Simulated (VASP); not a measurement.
# Te2Mo (Cm) in VASP: single point with PBE+D3(BJ)

Aim: the single point of Te2Mo with PBE+D3(BJ).

All numbers are computed with VASP 6.6.1; they aren't measurements. Logs are shortened: lines on timing, memory, paths and dates and some standing lists are left out, and cuts for length are marked.

**1. The cell of the first run**

It takes space group Cm (No. 8, monoclinic). Conventional cell: a = 6.054 Å, b = 3.495 Å, c = 17.710 Å, α = 90.00°, β = 99.84°, γ = 90.00°. Within 3.7 Å of Te (site symmetry m) lie 3 Mo at 2.72 Å and 7 Te at 3.50 to 3.64 Å. Te (site symmetry m) has 3 Mo at 2.72 Å and 6 Te at 3.50 Å within 3.6 Å. Te (site symmetry m) has 7 Te at 3.50 to 3.99 Å and 1 Mo at 4.14 Å within 4.6 Å. Within 3.7 Å of Te (site symmetry m) lie 3 Mo at 2.72 Å and 7 Te at 3.50 to 3.64 Å. Within 3.6 Å of Mo (site symmetry m) lie 6 Te at 2.72 Å and 6 Mo at 3.50 Å. Mo (site symmetry m) has 3 Te at 2.72 Å and 6 Mo at 3.50 Å within 3.6 Å.

**2. Single point, PBE+D3(BJ) (the part above a cut slid along it)**

INCAR

```
PREC = Accurate ; ENCUT = 500
EDIFF = 1E-6 ; ISMEAR = 0
SIGMA = 0.05 ; LREAL = F
LASPH = T ; NELM = 120
ALGO = Normal ; ISIF = 2
LWAVE = F ; LCHARG = T
GGA = PE ; IVDW = 12
LELF = T ; LVHAR = T
NBANDS = 35 ; ISYM = 0
GGA_COMPAT = F
```

KPOINTS

```
regular mesh
0
Gamma
  9 9 2
```

POSCAR

```
Te2Mo
1.0
   -3.4951585384      0.0000000000      0.0000000000
   -1.7475792692     -3.0268960845      0.0000000000
   -1.7475792692      0.0000000000     17.4491234651
Te Mo
4 2
Direct
    0.1930442566      0.3333333333      0.2805781535
   -0.0254355355      0.3333333333      0.7175377376
    0.3072718964      0.3333333333      0.0521228739
    0.0887921043      0.3333333333      0.4890824580
   -0.1924151529      0.0000000000      0.3848303057
   -0.4108949449      0.0000000000      0.8217898899
```

Potentials or basis: VASP PAW PBE potentials, release 64 (Te, Mo_sv).

On the command line:

```console
> cat potpaw_PBE.64/Te/POTCAR potpaw_PBE.64/Mo_sv/POTCAR > POTCAR
> mpirun -np 1 vasp_std > vasp.out
```

OUTCAR:

```text
PREC = Accurate
   ENCUT = 500
   EDIFF = 1E-6
   ISMEAR = 0
   LREAL = F
   LASPH = T
   NELM = 120
   ISIF = 2
   GGA = PE
   IVDW = 12
   ISYM = 0
 IVDW          = 12

 ion  position               nearest neighbor table
   1  0.193  0.333  0.281-   5 2.72   5 2.72   5 2.72   4 3.64
   2  0.975  0.333  0.718-   6 2.72   6 2.72   6 2.72
   3  0.307  0.333  0.052-
   4  0.089  0.333  0.489-   5 2.72   5 2.72   5 2.72   1 3.64
   5  0.808  0.000  0.385-   1 2.72   1 2.72   1 2.72   4 2.72   4 2.72   4 2.72
   6  0.589  0.000  0.822-   2 2.72   2 2.72   2 2.72

IMPORTANT INFORMATION: All symmetrisations will be switched off!
NOSYMM: (Re-)initialisation of all symmetry stuff for point group C_1.

----------------------------------------------------------------------------------------

                                     Primitive cell

  volume of cell :     184.6027

  direct lattice vectors                    reciprocal lattice vectors
    -3.495158538  0.000000000  0.000000000    -0.286110055  0.165185717 -0.028654734
    -1.747579269 -3.026896085  0.000000000     0.000000000 -0.330371434  0.000000000
    -1.747579269  0.000000000 17.449123465     0.000000000  0.000000000  0.057309469

  length of vectors
     3.495158538  3.495158538 17.536417622     0.331611788  0.330371434  0.057309469

  position of ions in fractional coordinates (direct lattice)
     0.193044257  0.333333333  0.280578154
     0.974564464  0.333333333  0.717537738
     0.307271896  0.333333333  0.052122874
     0.088792104  0.333333333  0.489082458
     0.807584847  0.000000000  0.384830306
     0.589105055  0.000000000  0.821789890

  ion indices of the primitive-cell ions
   primitive index   ion index
                 1           1
                 2           2
                 3           3
                 4           4
                 5           5
                 6           6

----------------------------------------------------------------------------------------

 KPOINTS: regular mesh

Automatic generation of k-mesh.
 Grid dimensions read from file:
 generate k-points for:    9    9    2

 Generating k-lattice:

  Cartesian coordinates                     Fractional coordinates (reciprocal lattice)
    -0.031790006  0.018353969 -0.003183859     0.111111111  0.000000000  0.000000000
     0.000000000 -0.036707937  0.000000000     0.000000000  0.111111111  0.000000000
     0.000000000  0.000000000  0.028654734     0.000000000  0.000000000  0.500000000

  Length of vectors
     0.036845754  0.036707937  0.028654734

  Shift w.r.t. Gamma in fractional coordinates (k-lattice)
     0.000000000  0.000000000  0.000000000

 -----------------------------------------------------------------------------
|                                                                             |
|           W    W    AA    RRRRR   N    N  II  N    N   GGGG   !!!           |
|           W    W   A  A   R    R  NN   N  II  NN   N  G    G  !!!           |
|           W    W  A    A  R    R  N N  N  II  N N  N  G       !!!           |
|           W WW W  AAAAAA  RRRRR   N  N N  II  N  N N  G  GGG   !            |
|           WW  WW  A    A  R   R   N   NN  II  N   NN  G    G                |
|           W    W  A    A  R    R  N    N  II  N    N   GGGG   !!!           |
|                                                                             |
|     Your reciprocal lattice and k-lattice belong to different lattice       |
|     classes:                                                                |
|                                                                             |
|        The reciprocal lattice is body-centered orthorhombic,                |
|        whereas your k-lattice is base-centered monoclinic.                  |
|                                                                             |
|     Results are often still useful ...                                      |
|                                                                             |
 -----------------------------------------------------------------------------

 WARNING: IBZKPT: internal override: KBLOWUP is changed to .FALSE.
      ... skipping the blow-up phase ...

 Subroutine IBZKPT returns following result:
 ===========================================

 Found     82 irreducible k-points:

 Following reciprocal coordinates:
            Coordinates               Weight
  0.000000  0.000000  0.000000      1.000000
  0.111111  0.000000  0.000000      2.000000
  0.222222 -0.000000  0.000000      2.000000
  0.333333  0.000000  0.000000      2.000000
  0.444444 -0.000000  0.000000      2.000000
  0.000000  0.111111  0.000000      2.000000
[... 16 lines left out ...]
 -0.111111  0.222222 -0.000000      2.000000
  0.000000  0.333333  0.000000      2.000000
 [... further k-points ...]
   k-points           NKPTS =     82   k-points in BZ     NKDIM =     82   number of bands    NBANDS=     35
   number of dos      NEDOS =    301   number of ions     NIONS =      6
   total plane-waves  NPLWV = 100352
   dimension x,y,z NGX =    28 NGY =   28 NGZ =  128
   dimension x,y,z NGXF=    56 NGYF=   56 NGZF=  256
   ions per type =               4   2
   NGX,Y,Z   is equivalent  to a cutoff of  13.32, 13.32, 12.13 a.u.
   NGXF,Y,Z  is equivalent  to a cutoff of  26.64, 26.64, 24.27 a.u.
 SYSTEM =  unknown system
   PREC   = accura    normal or accurate (medium, high low for compatibility)
   ISTART =      0    job   : 0-new  1-cont  2-samecut
   ICHARG =      2    charge: 1-file 2-atom 10-const
   ISPIN  =      1    spin polarized calculation?
   LNONCOLLINEAR =      F non collinear calculations
   LSORBIT =      F    spin-orbit coupling
   LASPH  =      T    aspherical Exc in radial PAW
   ENCUT  =  500.0 eV  36.75 Ry    6.06 a.u.   6.37  6.37 31.97*2*pi/ulx,y,z
   NELM   =    120;   NELMIN=  2; NELMDL= -5     # of ELM steps
   EDIFF  = 0.1E-05   stopping-criterion for ELM
   LREAL  =      F    real-space projection
   EDIFFG = 0.1E-04   stopping-criterion for IOM
   NSW    =      0    number of steps for IOM
   IBRION =     -1    ionic relax: 0-MD 1-quasi-New 2-CG
   NFREE  =      0    steps in history (QN), initial steepest desc. (CG)
   ISIF   =      2    stress and relaxation
   ISYM   =      0    0-nonsym 1-usesym 2-fastsym
   POTIM  = 0.5000    time-step for ionic-motion
   TEBEG  =    0.0;   TEEND  =   0.0 temperature during run
   PSTRESS=    0.0 pullay stress
   NELECT =      52.0000    total number of electrons
   NUPDOWN=      -1.0000    fix difference up-down
   EMIN   =  10.00;   EMAX   =-10.00  energy-range for DOS
   EFERMI =   0.00;   METHOD = LEGACY
   ISMEAR =     0;   SIGMA  =   0.05  broadening in eV -4-tet -1-fermi 0-gaus
   EFERMI_NEDOS =   21; number of points for ismear=-14 and -15
   IALGO  =     38    algorithm
   IMIX   =      4    mixing-type and parameters
     AMIX     =   0.40;   BMIX     =  1.00
     AMIX_MAG =   1.60;   BMIX_MAG =  1.00
  volume/ion in A,a.u.               =      30.77       207.63
  Fermi-wavevector in a.u.,A,eV,Ry     =   1.073157  2.027973 15.669367  1.151666
  Thomas-Fermi vector in A             =   2.208948
   LORBIT       =      0    0 simple, 1 ext, 2 COOP (PROOUT), +10 PAW based schemes
   GGA     = PE    functional components
   LHFCALC =     F    Hartree Fock is set to
   AEXX    =    0.0000 exact exchange contribution
   IVDW    =    12    specifies the selected vdW correction
   LEPSILON=     F    determine dielectric tensor
   LRPA    =     F    only Hartree local field effects (RPA)
 non-spin polarized calculation
 Gauss-broadening in eV      SIGMA  =   0.05
  energy-cutoff  :      500.00
  volume of cell :      184.60
 maximum number of plane-waves:      4720
 NGX is ok and might be reduce to    28

 number of electron      52.0000004 magnetization

 Free energy of the ion-electron system (eV)
  ---------------------------------------------------
  ext. energy  EPLUGINS =         0.00000000
  ---------------------------------------------------
  free energy    TOTEN  =       -32.72164846 eV

  energy without entropy =      -32.71927357  energy(sigma->0) =      -32.72046101

 E-fermi :   5.7298     XC(G=0):  -9.3390

 val. band max:        5.6978206306   @ k =  -0.3333   0.3333   0.0000
 cond. band min:       5.7658248752   @ k =   0.1111   0.2222   0.5000
 fundamental gap:      0.0680042447
 Fermi energy:         5.7297731166

 k-point     1 :       0.0000    0.0000    0.0000
  band No.  band energies     occupation
      1     -55.1809      2.00000
      2     -54.9412      2.00000
      3     -29.2828      2.00000
      4     -29.1841      2.00000
      5     -29.1819      2.00000
      6     -29.1247      2.00000
[... 27 lines left out ...]
     34       9.2169      0.00000
     35       9.2170      0.00000

 k-point     2 :       0.1111    0.0000    0.0000
  band No.  band energies     occupation
      1     -55.1798      2.00000
      2     -54.9399      2.00000
      3     -29.2804      2.00000
      4     -29.1978      2.00000
      5     -29.1858      2.00000
      6     -29.1211      2.00000
[... 27 lines left out ...]
     34       8.9226      0.00000
     35       9.0706      0.00000

 k-point     3 :       0.2222   -0.0000    0.0000
  band No.  band energies     occupation
      1     -55.1769      2.00000
      2     -54.9368      2.00000
      3     -29.2746      2.00000
      4     -29.2334      2.00000
      5     -29.1946      2.00000
      6     -29.1121      2.00000
[... 27 lines left out ...]
     34       8.6874      0.00000
     35       9.2759      0.00000

 k-point     4 :       0.3333    0.0000    0.0000
  band No.  band energies     occupation
      1     -55.1737      2.00000
      2     -54.9332      2.00000
      3     -29.2770      2.00000
      4     -29.2646      2.00000
      5     -29.2045      2.00000
      6     -29.1017      2.00000
[... 27 lines left out ...]
     34       9.3501      0.00000
     35       9.3961      0.00000

 k-point     5 :       0.4444   -0.0000    0.0000
  band No.  band energies     occupation
      1     -55.1716      2.00000
      2     -54.9308      2.00000
      3     -29.3015      2.00000
      4     -29.2618      2.00000
      5     -29.2109      2.00000
      6     -29.1066      2.00000
[... 638 lines left out ...]
 k-point    22 :      -0.2222    0.2222   -0.0000
  band No.  band energies     occupation
      1     -55.1723      2.00000
      2     -54.9316      2.00000
      3     -29.2782      2.00000
      4     -29.2615      2.00000
      5     -29.2255      2.00000
      6     -29.0972      2.00000
[... 27 lines left out ...]
     34       9.2721      0.00000
     35       9.8918      0.00000

 k-point    23 :      -0.1111    0.2222   -0.0000
  band No.  band energies     occupation
      1     -55.1747      2.00000
      2     -54.9343      2.00000
      3     -29.2719      2.00000
      4     -29.2530      2.00000
      5     -29.2070      2.00000
      6     -29.1051      2.00000
[... 27 lines left out ...]
     34       9.0466      0.00000
     35       9.3391      0.00000

 k-point    24 :       0.0000    0.3333    0.0000
  band No.  band energies     occupation
      1     -55.1737      2.00000
      2     -54.9332      2.00000
      3     -29.2779      2.00000
      4     -29.2619      2.00000
      5     -29.2062      2.00000
      6     -29.1017      2.00000
[... 27 lines left out ...]
     34       9.2805      0.00000
     35       9.3957      0.00000

 [... further k-points ...]

------------------------ aborting loop because EDIFF is reached ----------------------------------------

 Edisp (eV)   -2.79766

 E8    (eV) :    -1.2909

  FORCE on cell =-STRESS in cart. coord.  units (eV):
  Direction    XX          YY          ZZ          XY          YZ          ZX
  --------------------------------------------------------------------------------------
  -------------------------------------------------------------------------------------
  Total      -6.57686    -6.82025    -4.78878    -0.00002     0.27523     0.00008
  in kB     -57.08094   -59.19334   -41.56207    -0.00017     2.38874     0.00070
  external pressure =      -52.61 kB  Pullay stress =        0.00 kB

 VOLUME and BASIS-vectors are now :
 -----------------------------------------------------------------------------
  energy-cutoff  :      500.00
  volume of cell :      184.60
      direct lattice vectors                 reciprocal lattice vectors
    -3.495158538  0.000000000  0.000000000    -0.286110055  0.165185717 -0.028654734
    -1.747579269 -3.026896085  0.000000000     0.000000000 -0.330371434  0.000000000
    -1.747579269  0.000000000 17.449123465     0.000000000  0.000000000  0.057309469

 POSITION                                       TOTAL-FORCE (eV/Angst)
 -----------------------------------------------------------------------------------
     -1.74758     -1.00897      4.89584         0.000001      0.002230     -0.103724
     -5.24274     -1.00897     12.52040        -0.000010      0.011962      0.901607
     -1.74758     -1.00897      0.90950        -0.000028      0.072134     -0.674662
     -1.74758     -1.00897      8.53406        -0.000020     -0.000329     -0.002723
     -3.49516      0.00000      6.71495         0.000063     -0.002326      0.057685
     -3.49516      0.00000     14.33951        -0.000005     -0.083671     -0.178183
 -----------------------------------------------------------------------------------
    total drift:                                0.000142     -0.000489      0.000118

  FREE ENERGIE OF THE ION-ELECTRON SYSTEM (eV)
  ---------------------------------------------------
  free  energy   TOTEN  =       -35.5193106678 eV

  energy  without entropy=      -35.5169357787  energy(sigma->0) =      -35.51812322
```

It took 8.2 min on 1 thread of Oxide Virtual Turin-like, shared host; peak memory 0.56 GiB.

What came out:

```yaml
Free_energy: -35.5193 eV
Pressure: -5.3 GPa
Largest_force: 0.902 eV/Å
Band_gap_on_the_k_mesh: zero (bands 26 and 27 overlap by 0.78 eV)
Dispersion_energy_per_atom: -0.466 eV
```

Forces in eV/Å, atoms in the order of the input:
```
Te   0.000  0.002 -0.104
Te   0.000  0.012  0.902
Te   0.000  0.072 -0.675
Te   0.000  0.000 -0.003
Mo   0.000 -0.002  0.058
Mo   0.000 -0.084 -0.178
```

Levels at points of the mesh, in eV from the Fermi level:
| k point | band 22 | band 23 | band 24 | band 25 | band 26 | band 27 | band 28 | band 29 | band 30 | band 31 |
| --- | --- | --- | --- | --- | --- | --- | --- | --- | --- | --- |
| (0.00, 0.00, 0.00) | -0.84 | -0.77 | -0.35 | 0.10 | 0.11 | 0.92 | 2.61 | 2.61 | 3.16 | 3.17 |
| (0.00, 0.00, 0.50) | -0.84 | -0.80 | -0.28 | 0.10 | 0.11 | 0.95 | 2.61 | 2.61 | 3.16 | 3.17 |

Caveat: the cell differs from its parent crystal (the part above a cut slid along it); the cell stands under tension; spin-orbit coupling is left out, which moves the levels of the heavy elements.

The gap in the log of VASP goes by the Fermi energy; the results here count the filled bands.